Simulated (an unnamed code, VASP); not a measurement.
# One calculation of K2S, two programs

File INCAR:

```
  PREC = Accurate
  ENCUT = 500
  EDIFF = 1E-6
  ISMEAR = 0
  SIGMA = 0.01
  LREAL = F
  LASPH = T
  NELM = 120
  ALGO = Normal
  ISIF = 2
  LWAVE = F
  LCHARG = F
  NBANDS = 19
  GGA_COMPAT = F
```

KPOINTS

```
Automatic mesh
0
Gamma
  6 6 6
```

The input POSCAR:

```
K2S
1.0
    0.0000000000      3.7027187156      3.7027187156
    3.7027187156      0.0000000000      3.7027187156
    3.7027187156      3.7027187156      0.0000000000
K S
2 1
Direct
    0.2500000000      0.2500000000      0.2500000000
    0.7500000000      0.7500000000      0.7500000000
    0.0000000000      0.0000000000      0.0000000000
```

Input for the unnamed code:

```yaml
crystal:
  lattice:
    - [0.0, 3.7027187156, 3.7027187156]
    - [3.7027187156, 0.0, 3.7027187156]
    - [3.7027187156, 3.7027187156, 0.0]
  atoms:
    - { symbol: K, position: [0.25, 0.25, 0.25] }
    - { symbol: K, position: [0.75, 0.75, 0.75] }
    - { symbol: S, position: [0.0, 0.0, 0.0] }
kpoints:
  mp_grid: { grid: [6, 6, 6] }
  band_path:
    path:
      - [0.0, 0.0, 0.0]
      - [0.5, 0.0, 0.5]
      - [0.625, 0.25, 0.625]
      - [0.375, 0.375, 0.75]
      - [0.5, 0.5, 0.5]
      - [0.5, 0.25, 0.75]
      - [0.0, 0.5, 0.5]
    npoints: 1
hamiltonian:
  xc: lda
scf:
  occupations: { method: fixed }
  n_extra_bands: 4
output:
  forces: true
  stress: true
  eigenvalues: true
```

Alike in both runs: task single point; functional LDA; k mesh 6 × 6 × 6; no spin polarisation.

```csv
,VASP,unnamed code
version,VASP 6.6.1,unnamed code
potentials or method,"VASP PAW LDA potentials, release 64 (K_sv, S)","plane waves, PAW"
plane-wave cutoff (eV),500,420
occupations,"gaussian, width 0.01 eV",fixed
valence electrons in the cell,24,24
```

|  | VASP | unnamed code | unnamed code less VASP |
| --- | --- | --- | --- |
| gap on the k mesh at the Fermi level (eV) | 2.11 | 2.11 | -0.005 |
| pressure (GPa) | -1.7 | -1.7 | -0.05 |

LDA's correlation is that of Perdew and Zunger in VASP and of Perdew and Wang (1992) in the unnamed code.

How long it took:

|  | unnamed code | VASP |
| --- | --- | --- |
| wall time | 2.2 s | not given |
| run on | 2 threads | 1 core |
| processor | Arm Neoverse N1 | Intel Xeon 8259CL |
| launch command | `dft run input.yaml --threads 2 --pin off --max-ram 2211MiB --backend cpu --events-out ev --progress --plain --runs-dir out` | `mpirun -np 1 vasp_std > vasp.out` |

Each run was timed once on a host shared with other jobs, which can slow it. A time includes anything else that the run computed. The unnamed code was a development build.
